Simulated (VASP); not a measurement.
Write the native input for VASP 6.6.1 that does the following.

```
Task                   : single point
Functional             : PBE
Potentials or basis    : VASP PAW PBE potentials, release 64 (In_d, P)
Cutoff                 : 520 eV
k mesh                 : 6 × 6 × 4
Occupations            : gaussian, width 0.1 eV
Spin                   : no spin polarisation
Dipole correction      : no
Further INCAR settings : ALGO = Normal; EDIFF = 1e-06; NBANDS = 30
```

The structure of In3P lies in POSCAR:

```
In3P
1.0
    4.8495012900      0.0000000000      0.0000000000
   -2.4247506400      4.1997913100      0.0000000000
    0.0000000000      0.0000000000      5.0734413700
In P
3 1
Direct
    0.5000000000      0.0000000000      0.0000000000
    0.0000000000      0.5000000000      0.0000000000
    0.5000000000      0.5000000000      0.0000000000
    0.0000000000      0.0000000000      0.5000000000
```

The cell was generated, and may not be a known phase.

These files were run (other wordings do the same):

INCAR

```
SYSTEM = In3P
ALGO     = Normal         ! electronic algorithm
EDIFF    = 1E-6           ! SCF threshold, eV
ENCUT    = 520            ! plane-wave cutoff, eV
GGA      = PE             ! functional
ISIF     = 2              ! what is computed and relaxed
ISMEAR   = 0              ! smearing method
LASPH    = .True.         ! aspherical terms in the spheres
LCHARG   = .True.         ! write CHGCAR
LELF     = .True.         ! ELF
LREAL    = .False.        ! projectors in reciprocal space
LVHAR    = .True.       
LWAVE    = .False.        ! write WAVECAR
NBANDS   = 30             ! bands
NELM     = 60             ! most SCF steps
PREC     = Accurate       ! precision mode
SIGMA    = 0.1            ! smearing width, eV
```

KPOINTS

```
k-points
0
Gamma
  6 6 4
  0 0 0
```

Potentials or basis: VASP PAW PBE potentials, release 64 (In_d, P).

Command:

```sh
$ cat potpaw_PBE.64/In_d/POTCAR potpaw_PBE.64/P/POTCAR > POTCAR
$ mpirun -np 1 vasp_std > vasp.out
```

Results of the run:

```
Pressure               : 25.2 GPa
Band gap on the k mesh : zero (bands 22 and 23 overlap by 1.46 eV)
```

Caveat: the stress differs along the axes, from -8 to 42 GPa; spin-orbit coupling is left out, which moves the levels of the heavy elements.

Run time: 26 s on 1 thread of Intel(R) Xeon(R) 6975P-C (Granite Rapids), with other jobs on the host, peak memory 0.23 GiB.
